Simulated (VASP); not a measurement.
# Ti36H (a cell with a defect) in VASP: notebook, part 2 of 2

VASP 6.6.1. Earlier steps stand in the parts before.

## Step 4: Single point, PBE

Input file INCAR:

```
  ALGO = Normal
  EDIFF = 1E-7
  ENCUT = 520
  GGA = PE
  ISIF = 2
  ISMEAR = 1
  LASPH = True
  LCHARG = False
  LREAL = Auto
  LUSENCCL = False
  LWAVE = False
  NBANDS = 240
  NELM = 60
  PREC = Accurate
  SIGMA = 0.1
```

Input file KPOINTS:

```
k-points
0
Gamma
  2 2 2
```

Input file POSCAR:

```
Ti36H
1.0
    8.8180724700      0.0000000900      0.0000000000
   -4.4090363100      7.6366747300      0.0000000000
    0.0000000000      0.0000000000      9.2970418600
Ti H
36 1
Direct
    0.1118149736      0.2214868447      0.1254752875
    0.2175185573      0.1016438447      0.3750100357
    0.1074144487      0.2186594361      0.6255477912
    0.2229038729      0.1100459309      0.8757699624
    0.1108675864      0.5547054366      0.1245689777
    0.2209389607      0.4461194303      0.3752270940
    0.1095622121      0.5540098459      0.6258375608
    0.2223506198      0.4434778355      0.8753126126
    0.1110796755      0.8857077497      0.1238095964
    0.2222240762      0.7764336167      0.3742188163
    0.1101141100      0.8851644504      0.6269364049
    0.2230493227      0.7758226177      0.8737783612
    0.4446038120      0.2231951759      0.1262583322
    0.5570676501      0.1104343159      0.3741563233
    0.4460369894      0.2187789868      0.6247005324
    0.5557139120      0.1116678371      0.8767632891
    0.4450517957      0.5558305297      0.1249877130
    0.5603966876      0.4482674817      0.3761218948
    0.4484418337      0.5644205249      0.6259867480
    0.5546117281      0.4434457496      0.8747768508
    0.4440480710      0.8888547961      0.1260297649
    0.5572116884      0.7805542544      0.3738223461
    0.4465502370      0.8899666674      0.6270852695
    0.5582323941      0.7803666073      0.8770021823
    0.7782677329      0.2217564568      0.1259571612
    0.8882708366      0.1116095618      0.3748861253
    0.7774671280      0.2212777144      0.6276281303
    0.8890821826      0.1109163281      0.8763806943
    0.7771882031      0.5546411337      0.1242166075
    0.8884094795      0.4446160194      0.3734079132
    0.7796053039      0.5555894522      0.6268110962
    0.8892807478      0.4443043654      0.8749324917
    0.7796840877      0.8895755247      0.1272546707
    0.8899563618      0.7763831942      0.3739868070
    0.7783425878      0.8891803265      0.6266634149
    0.8884815621      0.7774185925      0.8749179710
    0.3334602935      0.3326255288      0.5004790846
```

Started as:

```bash
> cat potpaw_PBE.64/Ti_sv/POTCAR potpaw_PBE.64/H/POTCAR > POTCAR
> mpirun -np 1 vasp_std > vasp.out
```

Run time: 7.4 min. Hardware: 1 × NVIDIA H100 80GB with 1 thread of AMD EPYC 7R13 (Zen 3), shared host; peak memory 2 GiB.

The run converged. Its results:

```
Free energy            : -285.5788 eV
Pressure               : 0.0 GPa
Largest force          : 0.028 eV/Å
Band gap on the k mesh : zero (an odd number of electrons rules out a gap without spin polarisation)
```

Forces in eV/Å, atoms in the order of the input:
```
Ti  -0.006  0.010  0.010
Ti   0.005  0.009 -0.015
Ti  -0.017 -0.001  0.022
Ti   0.010  0.009 -0.016
Ti   0.010  0.004  0.015
Ti  -0.022 -0.005 -0.010
Ti   0.004  0.006  0.012
Ti   0.009  0.006 -0.011
Ti   0.008  0.004  0.011
Ti  -0.018 -0.007 -0.019
Ti  -0.006  0.003  0.013
Ti  -0.015 -0.011 -0.013
Ti  -0.001  0.005  0.005
Ti   0.000  0.004 -0.008
Ti   0.015 -0.011  0.014
Ti  -0.001  0.004 -0.023
Ti   0.000 -0.008  0.009
Ti   0.019 -0.007 -0.013
Ti  -0.004 -0.024  0.004
Ti  -0.002  0.005 -0.009
Ti  -0.003  0.001  0.005
Ti  -0.003 -0.001  0.001
Ti   0.003  0.001  0.015
Ti   0.000  0.004 -0.005
Ti   0.005 -0.001  0.014
Ti  -0.003  0.003 -0.012
Ti  -0.007 -0.001  0.011
Ti   0.002 -0.011 -0.007
Ti   0.003  0.014  0.009
Ti   0.007 -0.005 -0.008
Ti   0.007  0.000  0.017
Ti   0.008  0.000 -0.017
Ti  -0.004  0.005  0.010
Ti  -0.002 -0.001 -0.010
Ti  -0.001 -0.003  0.009
Ti  -0.001 -0.007 -0.010
H   -0.001  0.005 -0.002
```

Stress tensor (GPa, compression positive):
```
-0.30  0.00 -0.01
 0.00 -0.20  0.03
-0.01  0.03  0.54
```

Levels at points of the mesh, in eV from the Fermi level:
```csv
k point,band 215,band 216,band 217,band 218,band 219,band 220
"(0.00, 0.00, 0.00)",-0.29,-0.29,-0.04,0.04,0.12,0.13
"(0.50, 0.00, 0.00)",-0.13,-0.11,-0.03,-0.02,0.03,0.06
"(0.00, 0.50, 0.00)",-0.13,-0.09,-0.02,0.00,0.03,0.06
"(0.50, 0.50, 0.00)",-0.13,-0.11,-0.03,-0.02,0.03,0.06
"(0.00, 0.00, 0.50)",-0.06,-0.06,-0.05,-0.04,-0.04,-0.03
"(0.50, 0.00, 0.50)",0.02,0.02,0.08,0.09,0.11,0.12
"(0.00, 0.50, 0.50)",0.02,0.02,0.07,0.10,0.10,0.12
"(0.50, 0.50, 0.50)",0.02,0.02,0.08,0.09,0.11,0.12
```

Caveat: the k points lie up to 0.41 Å⁻¹ apart, too coarse for converged energies and pressures of a metal.

## Step 5: Single point, PBE

Input file INCAR:

```
PREC = Accurate
ENCUT = 520
EDIFF = 1E-6
ISMEAR = 1
SIGMA = 0.1
LREAL = Auto
LASPH = T
NELM = 60
ALGO = Normal
ISIF = 2
LWAVE = F
LCHARG = F
GGA = PE
NBANDS = 240
LUSENCCL = F
```

Input file KPOINTS:

```
regular mesh
0
Gamma
  2 2 2
```

Input file POSCAR:

```
Ti36H
1.0
    8.8180724700      0.0000000900      0.0000000000
   -4.4090363100      7.6366747300      0.0000000000
    0.0000000000      0.0000000000      9.2970418600
Ti H
36 1
Direct
    0.1056648333      0.2189290561      0.1258642284
    0.2185869490      0.1036248116      0.3756922957
    0.1127653115      0.2222514445      0.6259929865
    0.2232783639      0.1111011022      0.8763468125
    0.1108385046      0.5563256444      0.1251517437
    0.2203442131      0.4466416472      0.3754844877
    0.1105904357      0.5545015520      0.6265291786
    0.2225734311      0.4441486773      0.8759610984
    0.1109096017      0.8859223719      0.1245208979
    0.2220499291      0.7772155015      0.3777805944
    0.1109736632      0.8877776296      0.6274249474
    0.2228644606      0.7766443105      0.8760969481
    0.4479323408      0.2199933897      0.1265741316
    0.5570164433      0.1099136705      0.3767997448
    0.4441489270      0.2215984077      0.6253139534
    0.5558490856      0.1109279863      0.8748156804
    0.4483592873      0.5616333170      0.1255463854
    0.5615950115      0.4478263211      0.3762489244
    0.4445296941      0.5557341526      0.6259939546
    0.5550841764      0.4434475829      0.8754140427
    0.4453698027      0.8891292611      0.1239880402
    0.5567939133      0.7796672191      0.3766213009
    0.4452028020      0.8887963937      0.6250532253
    0.5573588045      0.7789777829      0.8747082268
    0.7779390787      0.2207718660      0.1242263956
    0.8878987005      0.1108714133      0.3775993540
    0.7780203329      0.2225773638      0.6254370032
    0.8886091990      0.1102572716      0.8742850815
    0.7793119239      0.5559169508      0.1245987721
    0.8889581268      0.4447963335      0.3772141777
    0.7792132464      0.5556957812      0.6273952605
    0.8895214600      0.4440811007      0.8770150896
    0.7785986036      0.8899667945      0.1248468080
    0.8900975868      0.7767443461      0.3772454780
    0.7784355096      0.8881212268      0.6246052333
    0.8888450760      0.7778054101      0.8768263199
    0.3338853742      0.3332881208      0.2507794452
```

Started as:

```bash
> cat potpaw_PBE.64/Ti_sv/POTCAR potpaw_PBE.64/H/POTCAR > POTCAR
> mpirun -np 1 vasp_std > vasp.out
```

Run time: 7.9 min. Hardware: 1 × NVIDIA H100 80GB with 1 thread of AMD EPYC 7R13 (Zen 3), shared host; peak memory 2 GiB.

The run converged. Its results:

```yaml
Free_energy: -285.5787 eV
Pressure: 0.0 GPa
Largest_force: 0.024 eV/Å
Band_gap_on_the_k_mesh: zero (an odd number of electrons rules out a gap without spin polarisation)
```

Forces on the atoms (eV/Å):
```
Ti  -0.010 -0.008 -0.013
Ti  -0.004  0.006  0.006
Ti   0.000  0.004 -0.008
Ti   0.009  0.008  0.011
Ti   0.002 -0.003 -0.014
Ti  -0.009 -0.001  0.017
Ti   0.001  0.001 -0.009
Ti   0.007  0.002  0.017
Ti  -0.005  0.001 -0.016
Ti   0.006  0.002  0.016
Ti   0.007 -0.004 -0.012
Ti  -0.014  0.005  0.017
Ti   0.010 -0.010 -0.018
Ti   0.001  0.010  0.009
Ti   0.000 -0.011 -0.010
Ti   0.000 -0.002  0.017
Ti  -0.005 -0.001 -0.015
Ti   0.007 -0.001  0.009
Ti   0.003  0.000 -0.012
Ti   0.007  0.001  0.023
Ti   0.003 -0.005 -0.010
Ti   0.000  0.003  0.002
Ti  -0.007  0.007 -0.014
Ti  -0.004  0.003  0.019
Ti   0.004 -0.004 -0.009
Ti  -0.002  0.001  0.006
Ti   0.006  0.010 -0.013
Ti  -0.002  0.005  0.005
Ti   0.011  0.007 -0.011
Ti  -0.003 -0.005  0.008
Ti   0.011  0.005 -0.008
Ti  -0.003 -0.005  0.003
Ti  -0.009 -0.003 -0.010
Ti  -0.012 -0.003  0.013
Ti  -0.006 -0.008 -0.009
Ti   0.000 -0.004  0.011
H    0.001 -0.003  0.005
```

Stress tensor (GPa, compression positive):
```
-0.28  0.00  0.00
 0.00 -0.22 -0.01
 0.00 -0.01  0.56
```

Levels at points of the mesh, in eV from the Fermi level:
```tsv
k point	band 213	band 214	band 215	band 216	band 217	band 218	band 219	band 220	band 221	band 222
(0.00, 0.00, 0.00)	-0.30	-0.30	-0.29	-0.29	-0.03	0.04	0.12	0.13	0.17	0.17
(0.50, 0.00, 0.00)	-0.35	-0.34	-0.13	-0.10	-0.02	-0.01	0.02	0.06	0.06	0.07
(0.00, 0.50, 0.00)	-0.35	-0.34	-0.13	-0.10	-0.02	-0.01	0.03	0.06	0.06	0.06
(0.50, 0.50, 0.00)	-0.35	-0.34	-0.13	-0.11	-0.02	-0.02	0.02	0.06	0.06	0.07
(0.00, 0.00, 0.50)	-0.11	-0.10	-0.06	-0.06	-0.05	-0.04	-0.04	-0.03	-0.02	0.10
(0.50, 0.00, 0.50)	-0.07	-0.01	0.02	0.02	0.08	0.10	0.11	0.12	0.13	0.13
(0.00, 0.50, 0.50)	-0.08	-0.01	0.02	0.02	0.07	0.09	0.11	0.13	0.13	0.14
(0.50, 0.50, 0.50)	-0.07	-0.01	0.02	0.02	0.08	0.09	0.11	0.12	0.14	0.14
```

Caveat: the k points lie up to 0.41 Å⁻¹ apart, too coarse for converged energies and pressures of a metal.

## Step 6: Single point, PBE

Input file INCAR:

```
SYSTEM = Ti36H
PREC     = Accurate       ! precision mode
ENCUT    = 520            ! plane-wave cutoff, eV
EDIFF    = 1E-7           ! SCF threshold, eV
ISMEAR   = 1              ! smearing method
SIGMA    = 0.1            ! smearing width, eV
LREAL    = Auto         
LASPH    = .TRUE.         ! aspherical terms in the spheres
NELM     = 60             ! most SCF steps
ALGO     = Normal         ! electronic algorithm
ISIF     = 2              ! what is computed and relaxed
LWAVE    = .FALSE.        ! write WAVECAR
LCHARG   = .TRUE.         ! write CHGCAR
GGA      = PE             ! functional
LELF     = .TRUE.         ! ELF
LVHAR    = .TRUE.       
NBANDS   = 240            ! bands
LUSENCCL = .FALSE.
```

Input file KPOINTS:

```
Automatic mesh
0
G
  3 3 3
  0 0 0
```

Input file POSCAR:

```
Ti36H
1.0
    8.8180724700      0.0000000900      0.0000000000
   -4.4090363100      7.6366747300      0.0000000000
    0.0000000000      0.0000000000      9.2970418600
Ti H
36 1
Direct
    0.1118150100      0.2214868300      0.1254752600
    0.2175185300      0.1016437800      0.3750100800
    0.1074144800      0.2186594300      0.6255478400
    0.2229039200      0.1100459900      0.8757699400
    0.1108675500      0.5547054700      0.1245689400
    0.2209390200      0.4461194900      0.3752271200
    0.1095621800      0.5540098500      0.6258376100
    0.2223505700      0.4434778200      0.8753126400
    0.1110797300      0.8857077700      0.1238095700
    0.2222241100      0.7764336200      0.3742187700
    0.1101141400      0.8851644300      0.6269364500
    0.2230493500      0.7758226500      0.8737783300
    0.4446038100      0.2231952000      0.1262583100
    0.5570677100      0.1104343600      0.3741563000
    0.4460369400      0.2187789900      0.6247004800
    0.5557139600      0.1116678400      0.8767632800
    0.4450517600      0.5558305000      0.1249877300
    0.5603966400      0.4482674500      0.3761218600
    0.4484418800      0.5644205600      0.6259867400
    0.5546117300      0.4434458000      0.8747768700
    0.4440480000      0.8888547500      0.1260297600
    0.5572116800      0.7805541900      0.3738223300
    0.4465502500      0.8899666800      0.6270852500
    0.5582323600      0.7803665900      0.8770022300
    0.7782677200      0.2217564200      0.1259571300
    0.8882709000      0.1116095900      0.3748861000
    0.7774671100      0.2212777700      0.6276281400
    0.8890821100      0.1109162900      0.8763806500
    0.7771882600      0.5546411600      0.1242165900
    0.8884094700      0.4446160500      0.3734079200
    0.7796052900      0.5555894200      0.6268111300
    0.8892807500      0.4443043900      0.8749324800
    0.7796840800      0.8895755400      0.1272546800
    0.8899563300      0.7763832300      0.3739867700
    0.7783425700      0.8891803700      0.6266634200
    0.8884816100      0.7774186100      0.8749179200
    0.3334603200      0.3326254900      0.5004791300
```

Potentials or basis: VASP PAW PBE potentials, release 64 (Ti_sv, H).

Started as:

```bash
> cat potpaw_PBE.64/Ti_sv/POTCAR potpaw_PBE.64/H/POTCAR > POTCAR
> mpirun -np 1 vasp_std > vasp.out
```

Run time: 17 min. Hardware: 1 × NVIDIA H100 80GB with 1 thread of AMD EPYC 7R13 (Zen 3), shared host; peak memory 2.4 GiB.

Results (log left out):

- Free energy: -286.0370 eV
- Pressure: -0.1 GPa
- Largest force: 0.109 eV/Å
- Band gap on the k mesh: zero (an odd number of electrons rules out a gap without spin polarisation)

Forces in eV/Å, atoms in the order of the input:
```
Ti  -0.011  0.013  0.011
Ti   0.011  0.086  0.013
Ti  -0.018  0.019  0.008
Ti   0.006  0.018 -0.014
Ti   0.043  0.001  0.001
Ti  -0.022 -0.013  0.005
Ti   0.020  0.005 -0.028
Ti   0.008  0.013 -0.011
Ti  -0.004  0.045  0.005
Ti  -0.011 -0.005  0.028
Ti  -0.012  0.052 -0.032
Ti   0.000 -0.002  0.023
Ti   0.007  0.001 -0.004
Ti  -0.015  0.013  0.044
Ti   0.023  0.004  0.013
Ti  -0.031  0.008 -0.014
Ti   0.000 -0.017  0.009
Ti   0.028 -0.036 -0.010
Ti   0.002 -0.106 -0.025
Ti   0.006  0.002 -0.001
Ti  -0.023 -0.004 -0.016
Ti  -0.007 -0.048  0.047
Ti  -0.011  0.000 -0.038
Ti  -0.008 -0.038  0.002
Ti   0.006 -0.003 -0.007
Ti   0.014  0.006  0.029
Ti  -0.005  0.008 -0.055
Ti   0.036 -0.010  0.006
Ti  -0.027  0.011 -0.001
Ti   0.015 -0.014  0.057
Ti  -0.008 -0.008 -0.035
Ti   0.011  0.001  0.006
Ti   0.012 -0.006 -0.028
Ti  -0.015  0.000  0.041
Ti   0.008 -0.005 -0.036
Ti  -0.024  0.002  0.011
H   -0.004  0.007 -0.002
```

Stress tensor (GPa, compression positive):
```
-0.05  0.00  0.00
 0.00 -0.03 -0.02
 0.00 -0.02 -0.16
```

Levels at points of the mesh, in eV from the Fermi level:
| k point | band 212 | band 213 | band 214 | band 215 | band 216 | band 217 | band 218 | band 219 | band 220 | band 221 |
| --- | --- | --- | --- | --- | --- | --- | --- | --- | --- | --- |
| (0.00, 0.00, 0.00) | -0.56 | -0.20 | -0.20 | -0.19 | -0.19 | 0.06 | 0.14 | 0.21 | 0.23 | 0.26 |

## Step 7: The runs side by side

```csv
cell,k mesh,gap on the mesh (eV),pressure (GPa),largest force (eV/Å)
"as given, atomic positions A",2 × 2 × 2,none,0.0,0.03
"as given, atomic positions B",2 × 2 × 2,none,0.0,0.02
"as given, atomic positions A",3 × 3 × 3,none,-0.1,0.11
```

Alike in all rows: task single point; level PBE; potentials or basis VASP PAW PBE potentials, release 64 (Ti_sv, H); no spin polarisation; cutoff (eV) 520; smearing methfessel-paxton 0.1 eV.

Caveats: some runs use coarse meshes.

Total energies depend on the potentials used, so only differences within one code and one set of settings carry meaning.
